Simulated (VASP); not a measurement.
Input of a VASP 6.6.1 run:

Contents of INCAR:

```
SYSTEM = TaGe3Pt2
PREC = Accurate
ENCUT = 500
EDIFF = 1E-6
ISMEAR = 0
SIGMA = 0.1
LREAL = .FALSE.
LASPH = .TRUE.
NELM = 120
ALGO = Normal
ISIF = 2
LWAVE = .FALSE.
LCHARG = .FALSE.
GGA = PE
NBANDS = 46
GGA_COMPAT = .FALSE.
```

KPOINTS

```
regular mesh
0
G
  8 8 6
  0 0 0
```

Contents of POSCAR:

```
TaGe3Pt2
1.0
    4.5038714632      0.0000000000      0.0000000000
    0.0000000000      4.5038714632      0.0000000000
    0.0000000000      0.0000000000      6.1685894556
Ta Ge Pt
1 3 2
Direct
    0.5000000000      0.5000000000      0.0000000000
    0.0000000000      0.0000000000      0.0000000000
    0.5000000000      0.5000000000      0.5000000000
    0.0000000000      0.0000000000      0.5000000000
    0.5000000000      0.0000000000      0.7723895331
    0.0000000000      0.5000000000      0.2276104669
```

Potentials or basis: VASP PAW PBE potentials, release 64 (Ta_pv, Ge_d, Pt).

Run with:

```console
$ cat potpaw_PBE.64/Ta_pv/POTCAR potpaw_PBE.64/Ge_d/POTCAR potpaw_PBE.64/Pt/POTCAR > POTCAR
$ mpirun -np 1 vasp_std > vasp.out
```

What does it give for the band gap on the k mesh?

Zero (an odd number of electrons rules out a gap without spin polarisation).

Estimate the pressure.

-10.3 GPa.

Predict the largest force.

0.007 eV/Å.

Forces in eV/Å, atoms in the order of the input:
```
Ta   0.000  0.000  0.000
Ge   0.000  0.000  0.000
Ge   0.000  0.000  0.000
Ge   0.000  0.000  0.000
Pt   0.000  0.000  0.007
Pt   0.000  0.000 -0.007
```

Caveat: the cell stands under tension; spin-orbit coupling is left out, which moves the levels of the heavy elements; an odd number of electrons without spin polarisation forces a metal; a magnetic or distorted state may lie lower.

Time and hardware: the PBE single point behind this (6 atoms in its input) took 7.6 min on one MPI rank of virtual AMD Turin. The host was shared with other jobs, which can slow a run.
